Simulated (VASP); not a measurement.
A run of VASP 6.6.1 is set up as follows.

Contents of POSCAR:

```
Ge
1.0
    0.0000000000      2.8378616883      2.8378616883
    2.8378616883      0.0000000000      2.8378616883
    2.8378616883      2.8378616883      0.0000000000
Ge
2
Direct
    0.5000000000      0.5000000000      0.5000000000
    0.7500000000      0.7500000000      0.7500000000
```

The input INCAR.step1:

```
  ALGO = Normal
  EDIFF = 1E-5
  ENCUT = 550
  GGA = PE
  GGA_COMPAT = False
  ISMEAR = 0
  LASPH = True
  LCHARG = False
  LREAL = False
  LWAVE = True
  NBANDS = 21
  NELM = 120
  PREC = Accurate
  SIGMA = 0.1
```

The input INCAR.step2:

```
  ALGO = Normal
  EDIFF = 1E-6
  ENCUT = 550
  GGA_COMPAT = False
  ISIF = 2
  ISMEAR = 0
  ISTART = 1
  LASPH = True
  LCHARG = True
  LELF = True
  LMIXTAU = True
  LREAL = False
  LVHAR = True
  LWAVE = False
  METAGGA = R2SCAN
  NBANDS = 21
  NELM = 120
  PREC = Accurate
  SIGMA = 0.1
```

Contents of KPOINTS:

```
k-points
0
Gamma
  14 14 14
```

Potentials or basis: VASP PAW PBE potentials, release 64 (Ge_d).

Run with:

```bash
$ cat potpaw_PBE.64/Ge_d/POTCAR > POTCAR
$ cp INCAR.step1 INCAR
$ mpirun -np 1 vasp_std > vasp.out
$ cp INCAR.step2 INCAR
$ mpirun -np 1 vasp_std > vasp.out
```

(1) Estimate the band gap on the k mesh.

(2) What does it give for the pressure?

Results:

(1) 0.31 eV.

(2) 0.1 GPa.

Caveat: the PAW data sets were made with another functional, which shifts forces and pressure a little.

**Experimental background.**

From “Electronic and optical properties of SixGe1-x-ySny alloys lattice-matched to Ge”, 2021, arxiv:2109.02782, for a bulk crystal of Ge at 293 K: band gap 0.666 eV (indirect).

Measured gap of Ge: 0.666 eV (indirect; 293 K; “Electronic and optical properties of SixGe1-x-ySny alloys lattice-matched to Ge”, 2021, arxiv:2109.02782). This calculation gives 0.31 eV (-0.35 eV). 3 values of this kind are on record (0.666 to 0.807 eV); this one was drawn at random among those near their median. Spin-orbit coupling on Ge is left out. The value is that of r2SCAN on a finite k mesh, which can miss the band edges, without temperature or zero-point motion.

Cost: the r2SCAN single point behind this (2 atoms in its input) took 7.1 min of wall time on one MPI rank of Intel Xeon 8481C. The host was shared with other jobs, which can slow a run.
